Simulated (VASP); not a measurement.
Set up this calculation in VASP 6.6.1, as the native input.

| Property | Result |
| --- | --- |
| Task | single point |
| Functional | PBE |
| Potentials or basis | VASP PAW PBE potentials, release 64 (Pd) |
| Cutoff | 520 eV |
| k mesh | 18 × 18 × 18 |
| Occupations | gaussian, width 0.1 eV |
| Spin | no spin polarisation |
| Dipole correction | no |
| Further INCAR settings | ALGO = Normal; EDIFF = 1e-06; NBANDS = 11 |

The structure of Pd lies in POSCAR:

```
Pd
1.0
    0.0000000000      2.0028191220      2.0028191220
    2.0028191220      0.0000000000      2.0028191220
    2.0028191220      2.0028191220      0.0000000000
Pd
1
Direct
    0.0000000000      0.0000000000      0.0000000000
```

This cell differs from its parent crystal: strained.

The input as run:

INCAR

```
SYSTEM = Pd
PREC = Accurate ; ENCUT = 520
EDIFF = 1E-6 ; ISMEAR = 0
SIGMA = 0.1 ; LREAL = .FALSE.
LASPH = .TRUE. ; NELM = 80
ALGO = Normal ; ISIF = 2
LWAVE = .FALSE. ; LCHARG = .FALSE.
GGA = PE ; NBANDS = 11
```

KPOINTS

```
regular mesh
0
G
  18 18 18
  0 0 0
```

Potentials or basis: VASP PAW PBE potentials, release 64 (Pd).

Launch:

```bash
$ cat potpaw_PBE.64/Pd/POTCAR > POTCAR
$ mpirun -np 1 vasp_std > vasp.out
```

It gave:

```json
{
 "Pressure": "-7.3 GPa",
 "Band gap on the k mesh": "zero (bands 5 and 6 overlap by 1.37 eV)"
}
```

Caveat: the cell differs from its parent crystal (strained); the cell stands under tension.

It took 9.4 s on 1 thread of Intel(R) Xeon(R) 6975P-C (Granite Rapids), with other jobs on the host, peak memory 0.16 GiB.
